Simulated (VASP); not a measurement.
Ga2S3, 20 atoms in the cell. The cell holds a disordered packing, 20 atoms: a = 7.514 Å, b = 8.195 Å, c = 8.330 Å, α = 91.52°, β = 92.20°, γ = 87.77°. 

- Program: VASP 6.6.1
- Task: single point
- Functional: PBE
- Potentials or basis: VASP PAW PBE potentials, release 64 (Ga_d, S)
- Cutoff: 400 eV
- k mesh: 1 × 1 × 1
- Occupations: fermi-dirac, width 0.1896 eV
- Spin: no spin polarisation
- Dipole correction: no
- Further INCAR settings: ALGO = Normal; EDIFF = 1e-06; NBANDS = 104; ISYM = 0

Potentials or basis: VASP PAW PBE potentials, release 64 (Ga_d, S).

Command:

```sh
$ cat potpaw_PBE.64/Ga_d/POTCAR potpaw_PBE.64/S/POTCAR > POTCAR
$ mpirun -np 1 vasp_gam > vasp.out
```

Hardware: 1 thread of Intel(R) Xeon(R) Processor (Emerald Rapids), on a shared host.

Task: How long does it take, and how much memory?

Result: Wall time 72 s on 1 thread of Intel(R) Xeon(R) Processor (Emerald Rapids), with other jobs on the host, peak memory 0.35 GiB. Counts: scf iterations 18, k points 1.
